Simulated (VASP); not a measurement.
Write the native input for VASP 6.6.1 that does the following.

- Task: single point
- Functional: PBEsol
- Potentials or basis: VASP PAW PBE potentials, release 64 (Rb_sv)
- Cutoff: 500 eV
- k mesh: 9 × 9 × 9
- Occupations: fermi-dirac, width 0.08 eV
- Spin: no spin polarisation
- Dipole correction: no
- Further INCAR settings: ALGO = Normal; EDIFF = 1e-06; NBANDS = 10; ISYM = 0

The structure of Rb lies in POSCAR:

```
Rb
1.0
    0.0000000000      3.4586814895      3.4586814895
    3.4586814895      0.0000000000      3.4586814895
    3.4586814895      3.4586814895      0.0000000000
Rb
1
Direct
    0.0000000000      0.0000000000      0.0000000000
```

This isn't the form of Rb at room conditions, which is bcc.

The input as run:

INCAR

```
SYSTEM = Rb
ALGO     = Normal         ! electronic algorithm
EDIFF    = 1E-6           ! SCF threshold, eV
ENCUT    = 500            ! plane-wave cutoff, eV
GGA      = PS             ! functional
GGA_COMPAT= .FALSE.      
ISIF     = 2              ! what is computed and relaxed
ISMEAR   = -1             ! smearing method
ISYM     = 0            
LASPH    = .TRUE.         ! aspherical terms in the spheres
LCHARG   = .FALSE.        ! write CHGCAR
LREAL    = .FALSE.        ! projectors in reciprocal space
LWAVE    = .FALSE.        ! write WAVECAR
NBANDS   = 10             ! bands
NELM     = 120            ! most SCF steps
PREC     = Accurate       ! precision mode
SIGMA    = 0.08           ! smearing width, eV
```

KPOINTS

```
k-points
0
G
  9 9 9
  0 0 0
```

Potentials or basis: VASP PAW PBE potentials, release 64 (Rb_sv).

Launch:

```bash
$ cat potpaw_PBE.64/Rb_sv/POTCAR > POTCAR
$ mpirun -np 1 vasp_std > vasp.out
```

It gave:

The pressure is 0.1 GPa. The band gap on the k mesh is zero (an odd number of electrons rules out a gap without spin polarisation).

Caveat: the PAW data sets were made with another functional, which shifts forces and pressure a little.

It took 120 s on 1 thread of Intel Xeon 8481C, on a shared host, peak memory 0.4 GiB.
